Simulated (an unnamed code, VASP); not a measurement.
**NiO2: VASP beside the unnamed code**

```
Ni O
1.0
     2.78000    0.00000    0.00000
    -1.39000    2.40755    0.00000
     0.00000    0.00000    4.58728
Ni O
1 2
Direct
  0.00000 0.00000 0.50000
  0.33333 0.66667 0.29396
  0.66667 0.33333 0.70604
```

Alike in both runs: task single point; functional PBEsol; k mesh 11 × 11 × 6; occupations fermi-dirac, width 0.05 eV; collinear spin.

|  | VASP | unnamed code |
| --- | --- | --- |
| version | VASP 6.6.1 | unnamed code |
| potentials or method | VASP PAW PBE potentials, release 64 (Ni, O) | unnamed-code PAW |
| plane-wave cutoff (eV) | 520 | 420 |
| valence electrons in the cell | 22 | 30 |

VASP gave:

- gap on the k mesh at the Fermi level (eV): 0.88
- least direct gap on the mesh (eV): 1.16
- pressure (GPa): 0.2
- traceless stress, the component that is largest in VASP (GPa): -1.01
- rms of the force components (eV/Å): 0.064
- net moment per atom (μB): 0.00

Q: Which values does the unnamed code return?

A: gap on the k mesh at the Fermi level (eV): 0.91; least direct gap on the mesh (eV): 1.18; pressure (GPa): -0.7; traceless stress, the component that is largest in VASP (GPa): -0.71; rms of the force components (eV/Å): 0.098; net moment per atom (μB): 0.00.

VASP's potentials were made for PBE, not for PBEsol. Atom by atom the forces differ by 0.033 eV/Å (rms over components). The functional is the same, so the differences come from potentials, cutoffs and numerics. VASP's potentials hold 22 valence electrons a cell and the unnamed code's 30, so a difference there can come from the potentials and not from the codes.

Noted on the unnamed code's run: odd divisions of the mesh miss points on the zone boundary, where band edges often lie, so the gap on the mesh can be too wide.

Cost of the runs:

|  | VASP | unnamed code |
| --- | --- | --- |
| wall time | not given | 6.1 s |
| run on | 1 core | 1 thread |
| processor | Intel Xeon Platinum 8488C (Sapphire Rapids) | Intel Xeon at 2.3 GHz |
| launch command | `mpirun -np 1 vasp_std > vasp.out` | `dft run input.yaml --threads 1 --pin off --max-ram 3584MiB --backend cpu --events-out ev --progress --plain --runs-dir out` |

Each time is that of a single run on a shared host, so it is rough. A time includes anything else that the run computed. The unnamed code was a development build. These times show the scale of the cost.
